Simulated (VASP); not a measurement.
# TiO2 (I4_1/amd) in VASP: relaxation of shape and atoms at fixed volume with PBE+U

Aim: the relaxation of shape and atoms at fixed volume of TiO2 with PBE+U.

Everything below comes from runs of VASP 6.6.1. Logs are shortened: lines on timing, memory, paths and dates and some standing lists are left out, and cuts for length are marked.

**1. The cell of the first run**

The structure is tetragonal, space group I4_1/amd (No. 141). Conventional cell: a = 3.882 Å, b = 3.882 Å, c = 10.025 Å, α = 90.00°, β = 90.00°, γ = 90.00°. Ti (site symmetry -4m2) has 6 O at 2.00 to 2.04 Å within 2.6 Å. O (site symmetry 2mm) has 3 Ti at 2.00 to 2.04 Å and 2 O at 2.50 Å within 2.6 Å.

**2. Relaxation of shape and atoms at fixed volume, PBE+U (12.59 Å³/atom)**

Input file INCAR:

```
PREC     = Accurate       # precision mode
ENCUT    = 600            # plane-wave cutoff, eV
EDIFF    = 1E-6           # SCF threshold, eV
ISMEAR   = 0              # smearing method
SIGMA    = 0.02           # smearing width, eV
LREAL    = False          # projectors in reciprocal space
LASPH    = True           # aspherical terms in the spheres
NELM     = 150            # most SCF steps
ALGO     = Normal         # electronic algorithm
ISIF     = 4              # what is computed and relaxed
LWAVE    = False          # write WAVECAR
LCHARG   = False          # write CHGCAR
LMAXMIX  = 4              # l up to which the mixer works
LDAU     = True           # DFT+U
LDAUTYPE = 2            
LDAUL    = 2 -1           # shell
LDAUU    = 4 0            # U, eV
LDAUJ    = 0 0          
LDAUPRINT= 1            
GGA      = PE             # functional
IBRION   = 2              # ionic algorithm
NSW      = 50             # ionic steps
EDIFFG   = -0.01          # ionic threshold
```

Input file KPOINTS:

```
Automatic mesh
0
Gamma
  8 8 8
```

Input file POSCAR:

```
TiO2
1.0
   -1.9407637633      1.9407637633      5.0126750585
    1.9407637633     -1.9407637633      5.0126750585
    1.9407637633      1.9407637633     -5.0126750585
Ti O
2 4
Direct
    0.0000000000      0.0000000000      0.0000000000
    0.7500000000      0.2500000000      0.5000000000
    0.2035311093      0.2035311093      0.0000000000
    0.9535311093      0.4535311093      0.5000000000
    0.5464688907      0.0464688907      0.5000000000
    0.7964688907      0.7964688907      0.0000000000
```

Potentials or basis: VASP PAW PBE potentials, release 64 (Ti_sv, O).

Run with:

```console
$ cat potpaw_PBE.64/Ti_sv/POTCAR potpaw_PBE.64/O/POTCAR > POTCAR
$ mpirun -np 1 vasp_std > vasp.out
```

OUTCAR:

```text
PREC = Accurate
   ENCUT = 600
   EDIFF = 1E-6
   ISMEAR = 0
   LREAL = False
   LASPH = True
   NELM = 150
   ISIF = 4
   GGA = PE
   IBRION = 2
   NSW = 50
   EDIFFG = -0.01

 ion  position               nearest neighbor table
   1  0.000  0.000  0.000-   5 2.00   4 2.00   5 2.00   4 2.00   3 2.04   6 2.04
   2  0.750  0.250  0.500-   6 2.00   3 2.00   6 2.00   3 2.00   4 2.04   5 2.04
   3  0.204  0.204  0.000-   2 2.00   2 2.00   1 2.04
   4  0.954  0.454  0.500-   1 2.00   1 2.00   2 2.04
   5  0.546  0.046  0.500-   1 2.00   1 2.00   2 2.04
   6  0.796  0.796  0.000-   2 2.00   2 2.00   1 2.04

  LATTYP: Found a body centered tetragonal cell.
 ALAT       =     3.8815275266
 C/A-ratio  =     2.5828362799

  Lattice vectors:

 A1 = (  -1.9407637633,   1.9407637633,   5.0126750585)
 A2 = (   1.9407637633,  -1.9407637633,   5.0126750585)
 A3 = (   1.9407637633,   1.9407637633,  -5.0126750585)

Analysis of symmetry for initial positions (statically):
=====================================================================
 Subroutine PRICEL returns:
 Original cell was already a primitive cell.

 Routine SETGRP: Setting up the symmetry group for a
 body centered tetragonal supercell.

 Subroutine GETGRP returns: Found 16 space group operations
 (whereof  8 operations were pure point group operations)
 out of a pool of 16 trial point group operations.

The static configuration has the point symmetry D_2d.
 The point group associated with its full space group is D_4h.

Analysis of symmetry for dynamics (positions and initial velocities):
=====================================================================
 Subroutine PRICEL returns:
 Original cell was already a primitive cell.

 Routine SETGRP: Setting up the symmetry group for a
 body centered tetragonal supercell.

 Subroutine GETGRP returns: Found 16 space group operations
 (whereof  8 operations were pure point group operations)
 out of a pool of 16 trial point group operations.

The dynamic configuration has the point symmetry D_2d.
 The point group associated with its full space group is D_4h.

 Subroutine INISYM returns: Found 16 space group operations
 (whereof  8 operations are pure point group operations),
 and found     1 'primitive' translations

----------------------------------------------------------------------------------------

                                     Primitive cell

  volume of cell :      75.5222

  direct lattice vectors                    reciprocal lattice vectors
    -1.940763763  1.940763763  5.012675059     0.000000000  0.257630532  0.099747140
     1.940763763 -1.940763763  5.012675059     0.257630532  0.000000000  0.099747140
     1.940763763  1.940763763 -5.012675059     0.257630532  0.257630532  0.000000000

  length of vectors
     5.714896256  5.714896256  5.714896256     0.276266145  0.276266145  0.364344592

  position of ions in fractional coordinates (direct lattice)
     0.000000000  0.000000000  0.000000000
     0.750000000  0.250000000  0.500000000
     0.203531109  0.203531109  0.000000000
     0.953531109  0.453531109  0.500000000
     0.546468891  0.046468891  0.500000000
     0.796468891  0.796468891  0.000000000

  ion indices of the primitive-cell ions
   primitive index   ion index
                 1           1
                 2           2
                 3           3
                 4           4
                 5           5
                 6           6

----------------------------------------------------------------------------------------

 KPOINTS: Automatic mesh

Automatic generation of k-mesh.
 Grid dimensions read from file:
 generate k-points for:    8    8    8

 Generating k-lattice:

  Cartesian coordinates                     Fractional coordinates (reciprocal lattice)
     0.000000000  0.032203816  0.012468392     0.125000000 -0.000000000  0.000000000
     0.032203816  0.000000000  0.012468392    -0.000000000  0.125000000  0.000000000
     0.032203816  0.032203816  0.000000000     0.000000000  0.000000000  0.125000000
[... 86 lines left out ...]
   GGA     = PE    functional components
   LHFCALC =     F    Hartree Fock is set to
   AEXX    =    0.0000 exact exchange contribution
   IVDW    =     0    specifies the selected vdW correction
   LEPSILON=     F    determine dielectric tensor
   LRPA    =     F    only Hartree local field effects (RPA)
 conjugate gradient relaxation of ions
 non-spin polarized calculation
 Gauss-broadening in eV      SIGMA  =   0.02
  energy-cutoff  :      600.00
  volume of cell :       75.52
 maximum number of plane-waves:      2540
 NGX is ok and might be reduce to    48

--------------------------------------- Ionic step        1  -------------------------------------------

 number of electron      47.9999993 magnetization

 Free energy of the ion-electron system (eV)
  ---------------------------------------------------
  ext. energy  EPLUGINS =         0.00000000
  ---------------------------------------------------
  free energy    TOTEN  =       -48.47230065 eV

  energy without entropy =      -48.47230065  energy(sigma->0) =      -48.47230065

------------------------ aborting loop because EDIFF is reached ----------------------------------------

  FORCE on cell =-STRESS in cart. coord.  units (eV):
  Direction    XX          YY          ZZ          XY          YZ          ZX
  --------------------------------------------------------------------------------------
  -------------------------------------------------------------------------------------
  Total       -2.8713670     -2.8713670     -3.3935252      0.0000000      0.0000000      0.0000000
  in kB      -60.9150202    -60.9150202    -71.9924185      0.0000000      0.0000000      0.0000000
  external PRESSURE =     -64.6074863 kB  Pullay stress =       0.0000000 kB
[... 181 lines left out ...]
  FREE ENERGIE OF THE ION-ELECTRON SYSTEM (eV)
  ---------------------------------------------------
  free  energy   TOTEN  =       -48.4736462453 eV

  energy  without entropy=      -48.4736462453  energy(sigma->0) =      -48.47364625

atom =   1  type =  1  l = 2

 onsite density matrix

spin component  1

  0.1000 -0.0000 -0.0000 -0.0000  0.0000
 -0.0000  0.0957  0.0000 -0.0000  0.0000
 -0.0000  0.0000  0.2385  0.0000 -0.0000
 -0.0000 -0.0000  0.0000  0.0957  0.0000
  0.0000  0.0000 -0.0000  0.0000  0.2321

spin component  2

  0.1000 -0.0000 -0.0000 -0.0000  0.0000
 -0.0000  0.0957  0.0000 -0.0000  0.0000
 -0.0000  0.0000  0.2385  0.0000 -0.0000
 -0.0000 -0.0000  0.0000  0.0957  0.0000
  0.0000  0.0000 -0.0000  0.0000  0.2321

 occupancies and eigenvectors

  o =  0.0957  v =  0.0000  0.8067  0.0000 -0.5910  0.0000  0.0000  0.0000  0.0000  0.0000  0.0000      0.0000  0.0000  0.0000  0.0000  0.0000  0.0000  0.0000  0.0000  0.0000  0.0000
  o =  0.0957  v =  0.0000  0.0000  0.0000  0.0000  0.0000  0.0000  0.8067  0.0000 -0.5910  0.0000      0.0000  0.0000  0.0000  0.0000  0.0000  0.0000  0.0000  0.0000  0.0000  0.0000
  o =  0.0957  v =  0.0000  0.5910  0.0000  0.8067  0.0000  0.0000  0.0000  0.0000  0.0000  0.0000      0.0000  0.0000  0.0000  0.0000  0.0000  0.0000  0.0000  0.0000  0.0000  0.0000
  o =  0.0957  v =  0.0000  0.0000  0.0000  0.0000  0.0000  0.0000  0.5910  0.0000  0.8067  0.0000      0.0000  0.0000  0.0000  0.0000  0.0000  0.0000  0.0000  0.0000  0.0000  0.0000
  o =  0.1000  v =  0.0000  0.0000  0.0000  0.0000  0.0000  1.0000  0.0000  0.0000  0.0000  0.0000      0.0000  0.0000  0.0000  0.0000  0.0000  0.0000  0.0000  0.0000  0.0000  0.0000
  o =  0.1000  v =  1.0000  0.0000  0.0000  0.0000  0.0000  0.0000  0.0000  0.0000  0.0000  0.0000      0.0000  0.0000  0.0000  0.0000  0.0000  0.0000  0.0000  0.0000  0.0000  0.0000
  o =  0.2321  v =  0.0000  0.0000  0.0000  0.0000  0.0000  0.0000  0.0000  0.0000  0.0000 -1.0000      0.0000  0.0000  0.0000  0.0000  0.0000  0.0000  0.0000  0.0000  0.0000  0.0000
  o =  0.2321  v =  0.0000  0.0000  0.0000  0.0000 -1.0000  0.0000  0.0000  0.0000  0.0000  0.0000      0.0000  0.0000  0.0000  0.0000  0.0000  0.0000  0.0000  0.0000  0.0000  0.0000
  o =  0.2385  v =  0.0000  0.0000 -1.0000 -0.0000 -0.0000  0.0000  0.0000  0.0000  0.0000  0.0000      0.0000  0.0000  0.0000  0.0000  0.0000  0.0000  0.0000  0.0000  0.0000  0.0000
  o =  0.2385  v =  0.0000  0.0000  0.0000  0.0000  0.0000  0.0000  0.0000 -1.0000 -0.0000 -0.0000      0.0000  0.0000  0.0000  0.0000  0.0000  0.0000  0.0000  0.0000  0.0000  0.0000

atom =   2  type =  1  l = 2

 onsite density matrix

spin component  1

  0.1000  0.0000 -0.0000  0.0000 -0.0000
  0.0000  0.0957  0.0000 -0.0000  0.0000
 -0.0000  0.0000  0.2385  0.0000  0.0000
  0.0000 -0.0000  0.0000  0.0957  0.0000
 -0.0000  0.0000  0.0000  0.0000  0.2321

spin component  2

  0.1000  0.0000 -0.0000  0.0000 -0.0000
  0.0000  0.0957  0.0000 -0.0000  0.0000
 -0.0000  0.0000  0.2385  0.0000  0.0000
  0.0000 -0.0000  0.0000  0.0957  0.0000
 -0.0000  0.0000  0.0000  0.0000  0.2321

 occupancies and eigenvectors

  o =  0.0957  v =  0.0000  0.8934  0.0000 -0.4492  0.0000  0.0000  0.0000  0.0000  0.0000  0.0000      0.0000  0.0000  0.0000  0.0000  0.0000  0.0000  0.0000  0.0000  0.0000  0.0000
  o =  0.0957  v =  0.0000  0.0000  0.0000  0.0000  0.0000  0.0000  0.8934  0.0000 -0.4492  0.0000      0.0000  0.0000  0.0000  0.0000  0.0000  0.0000  0.0000  0.0000  0.0000  0.0000
  o =  0.0957  v =  0.0000  0.4492 -0.0000  0.8934  0.0000  0.0000  0.0000  0.0000  0.0000  0.0000      0.0000  0.0000  0.0000  0.0000  0.0000  0.0000  0.0000  0.0000  0.0000  0.0000
  o =  0.0957  v =  0.0000  0.0000  0.0000  0.0000  0.0000  0.0000  0.4492 -0.0000  0.8934  0.0000      0.0000  0.0000  0.0000  0.0000  0.0000  0.0000  0.0000  0.0000  0.0000  0.0000
  o =  0.1000  v =  1.0000  0.0000  0.0000  0.0000  0.0000  0.0000  0.0000  0.0000  0.0000  0.0000      0.0000  0.0000  0.0000  0.0000  0.0000  0.0000  0.0000  0.0000  0.0000  0.0000
  o =  0.1000  v =  0.0000  0.0000  0.0000  0.0000  0.0000  1.0000  0.0000  0.0000  0.0000  0.0000      0.0000  0.0000  0.0000  0.0000  0.0000  0.0000  0.0000  0.0000  0.0000  0.0000
  o =  0.2321  v =  0.0000  0.0000  0.0000  0.0000  0.0000  0.0000  0.0000  0.0000 -0.0000 -1.0000      0.0000  0.0000  0.0000  0.0000  0.0000  0.0000  0.0000  0.0000  0.0000  0.0000
  o =  0.2321  v =  0.0000  0.0000  0.0000 -0.0000 -1.0000  0.0000  0.0000  0.0000  0.0000  0.0000      0.0000  0.0000  0.0000  0.0000  0.0000  0.0000  0.0000  0.0000  0.0000  0.0000
  o =  0.2385  v =  0.0000  0.0000  0.0000  0.0000  0.0000  0.0000 -0.0000  1.0000  0.0000  0.0000      0.0000  0.0000  0.0000  0.0000  0.0000  0.0000  0.0000  0.0000  0.0000  0.0000
  o =  0.2385  v =  0.0000 -0.0000  1.0000  0.0000  0.0000  0.0000  0.0000  0.0000  0.0000  0.0000      0.0000  0.0000  0.0000  0.0000  0.0000  0.0000  0.0000  0.0000  0.0000  0.0000

--------------------------------------- Ionic step        6  -------------------------------------------

 number of electron      47.9999999 magnetization

 Free energy of the ion-electron system (eV)
  ---------------------------------------------------
  ext. energy  EPLUGINS =         0.00000000
  ---------------------------------------------------
  free energy    TOTEN  =       -48.47391662 eV

  energy without entropy =      -48.47391662  energy(sigma->0) =      -48.47391662

 E-fermi :   2.7930     XC(G=0): -10.2203

 val. band max:        2.6888066194   @ k =  -0.3750   0.3750   0.0000
 cond. band min:       5.2370411323   @ k =   0.0000   0.0000   0.0000
 fundamental gap:      2.5482345129
 Fermi energy:         2.7929952490

 k-point     1 :       0.0000    0.0000    0.0000
  band No.  band energies     occupation
      1     -55.0496      2.00000
      2     -55.0159      2.00000
      3     -31.3322      2.00000
      4     -31.1772      2.00000
      5     -31.1772      2.00000
      6     -31.1339      2.00000
[... 733 lines left out ...]
     27       6.4261      0.00000
     28       6.4821      0.00000

 [... further k-points ...]

------------------------ aborting loop because EDIFF is reached ----------------------------------------

  FORCE on cell =-STRESS in cart. coord.  units (eV):
  Direction    XX          YY          ZZ          XY          YZ          ZX
  --------------------------------------------------------------------------------------
  -------------------------------------------------------------------------------------
  Total       -3.1318920     -3.1318920     -3.1223509      0.0000000      0.0000000      0.0000000
  in kB      -66.4419653    -66.4419653    -66.2395536      0.0000000      0.0000000      0.0000000
  external PRESSURE =     -66.3744947 kB  Pullay stress =       0.0000000 kB
[... 21 lines left out ...]
  FREE ENERGIE OF THE ION-ELECTRON SYSTEM (eV)
  ---------------------------------------------------
  free  energy   TOTEN  =       -48.4739166208 eV

  energy  without entropy=      -48.4739166208  energy(sigma->0) =      -48.47391662

 reached required accuracy - stopping structural energy minimisation
```

It took 6.3 min on 1 thread of Intel Xeon 6975P-C (Granite Rapids), shared host; peak memory 0.39 GiB.

Results:

```yaml
Free_energy: -48.4739 eV
Energy_gained_by_relaxing: 0.3 meV/atom
Ionic_steps: 6
Pressure_after_relaxing: -6.6 GPa
Band_gap_on_the_k_mesh: 2.55 eV (least direct gap 2.78 eV)
```

Forces in eV/Å, atoms in the order of the input:
```
Ti   0.000  0.000  0.000
Ti   0.000  0.000  0.000
O    0.000  0.000  0.003
O    0.000  0.000  0.003
O    0.000  0.000 -0.003
O    0.000  0.000 -0.003
```

Step by step:
```csv
step,energy change (eV),largest force (eV/Å),pressure (GPa),volume (Å³)
1,0.0000,0.0067,-6.46,75.52
2,-0.0009,0.0332,-6.41,75.52
3,-0.0009,0.0532,-6.39,75.52
4,-0.0009,0.0491,-6.40,75.52
5,-0.0013,0.0315,-6.49,75.52
6,-0.0016,0.0029,-6.64,75.52
```

Final structure:
```
CELL_PARAMETERS angstrom
-1.94704 1.94704 4.98043
1.94704 -1.94704 4.98043
1.94704 1.94704 -4.98043
ATOMIC_POSITIONS crystal
Ti 0.00000 0.00000 0.00000
Ti 0.75000 0.25000 0.50000
O 0.20413 0.20413 0.00000
O 0.95413 0.45413 0.50000
O 0.54587 0.04587 0.50000
O 0.79587 0.79587 0.00000
```

Levels at points of the mesh, in eV from the valence-band top:
```
           k point  band 21  band 22  band 23  band 24  band 25  band 26  band 27  band 28
(0.00, 0.00, 0.00)    -0.74    -0.74    -0.30    -0.30     2.55     3.15     4.16     4.16
(0.50, 0.00, 0.00)    -1.57    -0.87    -0.71    -0.64     3.46     3.62     3.73     3.74
(0.50, 0.50, 0.00)    -1.75    -1.75    -0.05    -0.05     3.46     3.46     3.84     3.84
(0.50, 0.50, 0.50)    -1.17    -1.17    -0.06    -0.06     2.84     2.84     3.95     3.95
```

Eigenvalues of the final occupation matrices:
```
    site  spin  trace               eigenvalues
site 1 d     1   0.76  0.10 0.10 0.10 0.23 0.24
site 1 d     2   0.76  0.10 0.10 0.10 0.23 0.24
site 2 d     1   0.76  0.10 0.10 0.10 0.23 0.24
site 2 d     2   0.76  0.10 0.10 0.10 0.23 0.24
```

A k mesh can miss the band edges.
